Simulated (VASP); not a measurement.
# W2N (P-3m1) in VASP: single point with PBE

Aim: the single point of W2N with PBE.

All numbers are computed with VASP 6.6.1; they aren't measurements. Logs are shortened: lines on timing, memory, paths and dates and some standing lists are left out, and cuts for length are marked.

### Step 1. The cell of the first run

The structure is trigonal, space group P-3m1 (No. 164). Conventional cell: a = 2.833 Å, b = 2.833 Å, c = 17.590 Å, α = 90.00°, β = 90.00°, γ = 120.00°. Within 2.9 Å of W (site symmetry 3m) lie 3 N at 2.10 Å and 7 W at 2.67 to 2.83 Å. Within 2.6 Å of W (site symmetry 3m) lie 1 N at 1.97 Å. W (site symmetry 3m) has 3 N at 2.19 Å and 7 W at 2.73 to 2.83 Å within 2.9 Å. Within 2.9 Å of N (site symmetry -3m) lie 6 W at 2.19 Å and 6 N at 2.83 Å. N (site symmetry 3m) has 4 W at 1.97 to 2.10 Å within 2.6 Å.

### Step 2. Single point, PBE

INCAR reads:

```
SYSTEM = W2N
PREC = Accurate
ENCUT = 600
EDIFF = 1E-6
ISMEAR = 0
SIGMA = 0.1
LREAL = .False.
LASPH = .True.
NELM = 120
ALGO = Normal
ISIF = 2
LWAVE = .False.
LCHARG = .False.
GGA = PE
NBANDS = 60
GGA_COMPAT = .False.
```

KPOINTS reads:

```
Automatic mesh
0
Gamma
  12 12 2
  0 0 0
```

POSCAR reads:

```
W2N
1.0
    2.8327423469      0.0000000000      0.0000000000
   -1.4163711734      2.4532268348      0.0000000000
    0.0000000000      0.0000000000     17.5896328321
W N
6 3
Direct
    0.0000000000      0.0000000000      0.0758675263
    0.0000000000      0.0000000000      0.9241324737
    0.3333333333      0.6666666667      0.2622945114
    0.6666666667      0.3333333333      0.7377054886
    0.3333333333      0.6666666667      0.4174160771
    0.6666666667      0.3333333333      0.5825839229
    0.0000000000      0.0000000000      0.5000000000
    0.3333333333      0.6666666667      0.1503914903
    0.6666666667      0.3333333333      0.8496085097
```

Potentials or basis: VASP PAW PBE potentials, release 64 (W_sv, N).

Run with:

```sh
$ cat potpaw_PBE.64/W_sv/POTCAR potpaw_PBE.64/N/POTCAR > POTCAR
$ mpirun -np 1 vasp_std > vasp.out
```

OUTCAR:

```text
SYSTEM = W2N
   PREC = Accurate
   ENCUT = 600
   EDIFF = 1E-6
   ISMEAR = 0
   LREAL = .False.
   LASPH = .True.
   NELM = 120
   ISIF = 2
   GGA = PE

 ion  position               nearest neighbor table
   1  0.000  0.000  0.076-   8 2.10   8 2.10   8 2.10   2 2.67
   2  0.000  0.000  0.924-   9 2.10   9 2.10   9 2.10   1 2.67
   3  0.333  0.667  0.262-   8 1.97   5 2.73
   4  0.667  0.333  0.738-   9 1.97   6 2.73
   5  0.333  0.667  0.417-   7 2.19   7 2.19   7 2.19   3 2.73   6 3.33   6 3.33   6 3.33
   6  0.667  0.333  0.583-   7 2.19   7 2.19   7 2.19   4 2.73   5 3.33   5 3.33   5 3.33
   7  0.000  0.000  0.500-   5 2.19   6 2.19   5 2.19   6 2.19   6 2.19   5 2.19
   8  0.333  0.667  0.150-   3 1.97   1 2.10   1 2.10   1 2.10
   9  0.667  0.333  0.850-   4 1.97   2 2.10   2 2.10   2 2.10

  LATTYP: Found a hexagonal cell.
 ALAT       =     2.8327423469
 C/A-ratio  =     6.2094008837

  Lattice vectors:

 A1 = (   2.8327423469,   0.0000000000,   0.0000000000)
 A2 = (  -1.4163711734,   2.4532268348,   0.0000000000)
 A3 = (   0.0000000000,   0.0000000000,  17.5896328321)

Analysis of symmetry for initial positions (statically):
=====================================================================
 Subroutine PRICEL returns:
 Original cell was already a primitive cell.

 Routine SETGRP: Setting up the symmetry group for a
 hexagonal supercell.

 Subroutine GETGRP returns: Found 12 space group operations
 (whereof 12 operations were pure point group operations)
 out of a pool of 24 trial point group operations.

The static configuration has the point symmetry D_3d.

Analysis of symmetry for dynamics (positions and initial velocities):
=====================================================================
 Subroutine PRICEL returns:
 Original cell was already a primitive cell.

 Routine SETGRP: Setting up the symmetry group for a
 hexagonal supercell.

 Subroutine GETGRP returns: Found 12 space group operations
 (whereof 12 operations were pure point group operations)
 out of a pool of 24 trial point group operations.

The dynamic configuration has the point symmetry D_3d.

 Subroutine INISYM returns: Found 12 space group operations
 (whereof 12 operations are pure point group operations),
 and found     1 'primitive' translations

----------------------------------------------------------------------------------------

                                     Primitive cell

  volume of cell :     122.2367

  direct lattice vectors                    reciprocal lattice vectors
     2.832742347  0.000000000  0.000000000     0.353014810  0.203813195  0.000000000
    -1.416371173  2.453226835  0.000000000     0.000000000  0.407626391  0.000000000
     0.000000000  0.000000000 17.589632832     0.000000000  0.000000000  0.056851670

  length of vectors
     2.832742347  2.832742347 17.589632832     0.407626391  0.407626391  0.056851670

  position of ions in fractional coordinates (direct lattice)
     0.000000000  0.000000000  0.075867526
     0.000000000  0.000000000  0.924132474
     0.333333333  0.666666667  0.262294511
     0.666666667  0.333333333  0.737705489
     0.333333333  0.666666667  0.417416077
     0.666666667  0.333333333  0.582583923
     0.000000000  0.000000000  0.500000000
     0.333333333  0.666666667  0.150391490
     0.666666667  0.333333333  0.849608510

  ion indices of the primitive-cell ions
   primitive index   ion index
                 1           1
                 2           2
                 3           3
                 4           4
                 5           5
                 6           6
                 7           7
                 8           8
                 9           9

----------------------------------------------------------------------------------------

 KPOINTS: Automatic mesh

Automatic generation of k-mesh.
 Grid dimensions read from file:
 generate k-points for:   12   12    2

 Generating k-lattice:

  Cartesian coordinates                     Fractional coordinates (reciprocal lattice)
     0.029417901  0.016984433  0.000000000     0.083333333  0.000000000  0.000000000
     0.000000000  0.033968866  0.000000000     0.000000000  0.083333333  0.000000000
     0.000000000  0.000000000  0.028425835     0.000000000  0.000000000  0.500000000

  Length of vectors
     0.033968866  0.033968866  0.028425835

  Shift w.r.t. Gamma in fractional coordinates (k-lattice)
     0.000000000  0.000000000  0.000000000

 Subroutine IBZKPT returns following result:
 ===========================================

 Found     38 irreducible k-points:

 Following reciprocal coordinates:
            Coordinates               Weight
  0.000000  0.000000  0.000000      1.000000
  0.083333  0.000000  0.000000      6.000000
  0.166667 -0.000000  0.000000      6.000000
  0.250000  0.000000  0.000000      6.000000
  0.333333  0.000000  0.000000      6.000000
  0.416667 -0.000000  0.000000      6.000000
[... 16 lines left out ...]
  0.250000  0.000000  0.500000      6.000000
  0.333333  0.000000  0.500000      6.000000
 [... further k-points ...]
   k-points           NKPTS =     38   k-points in BZ     NKDIM =     38   number of bands    NBANDS=     60
   number of dos      NEDOS =    301   number of ions     NIONS =      9
   total plane-waves  NPLWV =  82944
   dimension x,y,z NGX =    24 NGY =   24 NGZ =  144
   dimension x,y,z NGXF=    48 NGYF=   48 NGZF=  288
   ions per type =               6   3
   NGX,Y,Z   is equivalent  to a cutoff of  14.08, 14.08, 13.61 a.u.
   NGXF,Y,Z  is equivalent  to a cutoff of  28.17, 28.17, 27.22 a.u.
 SYSTEM =  W2N
   PREC   = accura    normal or accurate (medium, high low for compatibility)
   ISTART =      0    job   : 0-new  1-cont  2-samecut
   ICHARG =      2    charge: 1-file 2-atom 10-const
   ISPIN  =      1    spin polarized calculation?
   LNONCOLLINEAR =      F non collinear calculations
   LSORBIT =      F    spin-orbit coupling
   LASPH  =      T    aspherical Exc in radial PAW
   ENCUT  =  600.0 eV  44.10 Ry    6.64 a.u.   5.66  5.66 35.13*2*pi/ulx,y,z
   NELM   =    120;   NELMIN=  2; NELMDL= -5     # of ELM steps
   EDIFF  = 0.1E-05   stopping-criterion for ELM
   LREAL  =      F    real-space projection
   EDIFFG = 0.1E-04   stopping-criterion for IOM
   NSW    =      0    number of steps for IOM
   IBRION =     -1    ionic relax: 0-MD 1-quasi-New 2-CG
   NFREE  =      0    steps in history (QN), initial steepest desc. (CG)
   ISIF   =      2    stress and relaxation
   ISYM   =      2    0-nonsym 1-usesym 2-fastsym
   POTIM  = 0.5000    time-step for ionic-motion
   TEBEG  =    0.0;   TEEND  =   0.0 temperature during run
   PSTRESS=    0.0 pullay stress
   NELECT =      99.0000    total number of electrons
   NUPDOWN=      -1.0000    fix difference up-down
   EMIN   =  10.00;   EMAX   =-10.00  energy-range for DOS
   EFERMI =   0.00;   METHOD = LEGACY
   ISMEAR =     0;   SIGMA  =   0.10  broadening in eV -4-tet -1-fermi 0-gaus
   EFERMI_NEDOS =   21; number of points for ismear=-14 and -15
   IALGO  =     38    algorithm
   IMIX   =      4    mixing-type and parameters
     AMIX     =   0.40;   BMIX     =  1.00
     AMIX_MAG =   1.60;   BMIX_MAG =  1.00
  volume/ion in A,a.u.               =      13.58        91.65
  Fermi-wavevector in a.u.,A,eV,Ry     =   1.525994  2.883710 31.683294  2.328656
  Thomas-Fermi vector in A             =   2.634088
   LORBIT       =      0    0 simple, 1 ext, 2 COOP (PROOUT), +10 PAW based schemes
   GGA     = PE    functional components
   LHFCALC =     F    Hartree Fock is set to
   AEXX    =    0.0000 exact exchange contribution
   IVDW    =     0    specifies the selected vdW correction
   LEPSILON=     F    determine dielectric tensor
   LRPA    =     F    only Hartree local field effects (RPA)
 non-spin polarized calculation
 Gauss-broadening in eV      SIGMA  =   0.10
  energy-cutoff  :      600.00
  volume of cell :      122.24
 maximum number of plane-waves:      4105
 NGX is ok and might be reduce to    24

 number of electron      99.0000007 magnetization

 Free energy of the ion-electron system (eV)
  ---------------------------------------------------
  ext. energy  EPLUGINS =         0.00000000
  ---------------------------------------------------
  free energy    TOTEN  =       -98.13551012 eV

  energy without entropy =      -98.10261701  energy(sigma->0) =      -98.11906357

 E-fermi :   9.9223     XC(G=0): -13.0368

 val. band max:        9.9212676371   @ k =   0.3333   0.2500   0.5000
 cond. band min:       9.9258110042   @ k =   0.4167   0.0833   0.5000
 fundamental gap:      0.0045433671
 Fermi energy:         9.9223306337

 k-point     1 :       0.0000    0.0000    0.0000
  band No.  band energies     occupation
      1     -64.4691      2.00000
      2     -64.4620      2.00000
      3     -64.3680      2.00000
      4     -64.3453      2.00000
      5     -64.3452      2.00000
      6     -64.3279      2.00000
[... 52 lines left out ...]
     59      11.3463      0.00000
     60      11.9821      0.00000

 k-point     2 :       0.0833    0.0000    0.0000
  band No.  band energies     occupation
      1     -64.4638      2.00000
      2     -64.4569      2.00000
      3     -64.3627      2.00000
      4     -64.3403      2.00000
      5     -64.3402      2.00000
      6     -64.3226      2.00000
[... 52 lines left out ...]
     59      11.6748      0.00000
     60      11.8029      0.00000

 k-point     3 :       0.1667   -0.0000    0.0000
  band No.  band energies     occupation
      1     -64.4491      2.00000
      2     -64.4429      2.00000
      3     -64.3480      2.00000
      4     -64.3265      2.00000
      5     -64.3265      2.00000
      6     -64.3081      2.00000
[... 1312 lines left out ...]
     59      11.6906      0.00000
     60      11.8130      0.00000

 k-point    24 :       0.3333    0.0000    0.5000
  band No.  band energies     occupation
      1     -64.4086      2.00000
      2     -64.4046      2.00000
      3     -64.3076      2.00000
      4     -64.2888      2.00000
      5     -64.2887      2.00000
      6     -64.2683      2.00000
[... 52 lines left out ...]
     59      12.4784      0.00000
     60      12.6232      0.00000

 [... further k-points ...]

------------------------ aborting loop because EDIFF is reached ----------------------------------------

  FORCE on cell =-STRESS in cart. coord.  units (eV):
  Direction    XX          YY          ZZ          XY          YZ          ZX
  --------------------------------------------------------------------------------------
  -------------------------------------------------------------------------------------
  Total        0.5858959      0.5858959      0.8490804      0.0000000      0.0000000      0.0000000
  in kB        7.6794393      7.6794393     11.1290441      0.0000000      0.0000000      0.0000000
  external PRESSURE =       8.8293075 kB  Pullay stress =       0.0000000 kB

 VOLUME and BASIS-vectors are now :
 -----------------------------------------------------------------------------
  energy-cutoff  :      600.00
  volume of cell :      122.24
      direct lattice vectors                 reciprocal lattice vectors
     2.832742347  0.000000000  0.000000000     0.353014810  0.203813195  0.000000000
    -1.416371173  2.453226835  0.000000000     0.000000000  0.407626391  0.000000000
     0.000000000  0.000000000 17.589632832     0.000000000  0.000000000  0.056851670

 POSITION                                       TOTAL-FORCE (eV/Angst)
 -----------------------------------------------------------------------------------
      0.00000      0.00000      1.33448        -0.000000      0.000000     -0.079454
      0.00000      0.00000     16.25515        -0.000000     -0.000000      0.079454
     -0.00000      1.63548      4.61366         0.000000     -0.000000      0.067490
      1.41637      0.81774     12.97597        -0.000000      0.000000     -0.067490
     -0.00000      1.63548      7.34220         0.000000      0.000000     -0.076411
      1.41637      0.81774     10.24744         0.000000     -0.000000      0.076411
      0.00000      0.00000      8.79482        -0.000000      0.000000      0.000000
     -0.00000      1.63548      2.64533        -0.000000     -0.000000      0.023006
      1.41637      0.81774     14.94430         0.000000      0.000000     -0.023006
 -----------------------------------------------------------------------------------
    total drift:                                0.000000      0.000000      0.000000

  FREE ENERGIE OF THE ION-ELECTRON SYSTEM (eV)
  ---------------------------------------------------
  free  energy   TOTEN  =       -98.1355101219 eV

  energy  without entropy=      -98.1026170131  energy(sigma->0) =      -98.11906357
```

It took 8.5 min on 1 thread of Oxide Virtual Turin-like, shared host; peak memory 0.39 GiB.

What came out:

```yaml
Free_energy: -98.1355 eV
Pressure: 0.9 GPa
Largest_force: 0.079 eV/Å
Band_gap_on_the_k_mesh: zero (an odd number of electrons rules out a gap without spin polarisation)
```

Forces in eV/Å, atoms in the order of the input:
```
W    0.000  0.000 -0.079
W    0.000  0.000  0.079
W    0.000  0.000  0.067
W    0.000  0.000 -0.067
W    0.000  0.000 -0.076
W    0.000  0.000  0.076
N    0.000  0.000  0.000
N    0.000  0.000  0.023
N    0.000  0.000 -0.023
```

Levels at points of the mesh, in eV from the Fermi level:
```tsv
k point	band 46	band 47	band 48	band 49	band 50	band 51	band 52	band 53	band 54	band 55
(0.00, 0.00, 0.00)	-0.92	-0.65	-0.40	-0.40	-0.34	-0.34	0.43	0.43	0.45	0.45
(0.50, 0.00, 0.00)	-0.77	-0.52	0.52	0.74	0.91	1.06	1.09	2.40	2.47	3.06
(0.00, 0.00, 0.50)	-0.80	-0.77	-0.40	-0.40	-0.34	-0.34	0.43	0.43	0.45	0.45
(0.50, 0.00, 0.50)	-0.63	-0.37	0.42	0.63	0.74	1.17	1.37	2.01	2.53	3.46
```

Caveat: spin-orbit coupling is left out, which moves the levels of the heavy elements.
